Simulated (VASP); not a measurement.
The system is HfB2.

```xyz
3
Lattice="3.1400 0.0000 0.0000 -1.5700 2.7193 0.0000 0.0000 0.0000 3.4800" Properties=species:S:1:pos:R:3 pbc="T T T"
Hf    0.0000    0.0000    0.0000
B     1.5700    0.9064    1.7400
B     0.0000    1.8129    1.7400
```

| Property | Result |
| --- | --- |
| Program | VASP 6.6.1 |
| Task | relaxation of cell and atoms |
| Functional | LDA |
| Potentials or basis | VASP PAW LDA potentials, release 64 (Hf_pv, B) |
| Cutoff | 600 eV |
| k mesh | 10 × 10 × 8 |
| Occupations | methfessel-paxton, width 0.1 eV |
| Spin | no spin polarisation |
| Hubbard terms | Hf d U = 7.0 eV |

At the start: pressure 11.0 GPa; volume 9.90 Å³/atom.

Q: How do energy, volume and symmetry change on relaxing?

A: Over 5 steps the energy falls by 17.6 meV/atom and the volume is 10.34 Å³/atom (+4.4 %); space group P6/mmm (No. 191, to 0.1 Å) before and after.

Step by step:
```
step  energy change (eV)  largest force (eV/Å)  pressure (GPa)  volume (Å³)
   1              0.0000                0.0000           11.01        29.71
   2              0.0134                0.0000          -11.89        32.73
   3             -0.0489                0.0000           -0.75        31.09
   4             -0.0489                0.0000           -0.53        31.06
   5             -0.0528                0.0000            0.14        31.01
```

Final structure:
```xyz
3
Lattice="3.1614 0.0000 0.0000 -1.5807 2.7378 0.0000 0.0000 0.0000 3.5825" Properties=species:S:1:pos:R:3 pbc="T T T"
Hf   -1.5807    2.7378    0.0000
B     1.5807    0.9126    1.7912
B     0.0000    1.8252    1.7912
```

Caveat: U without spin polarisation on a metal has little footing; the U is typed as a test and isn't derived for this compound.

The LDA+U cell relaxation behind this (3 atoms in its input) took 85 s of wall time on one MPI rank of Intel Xeon Platinum 8259CL (Skylake/Cascade Lake). Launch command: `mpirun -np 1 vasp_std > vasp.out`. The host was shared, so the time is rough.
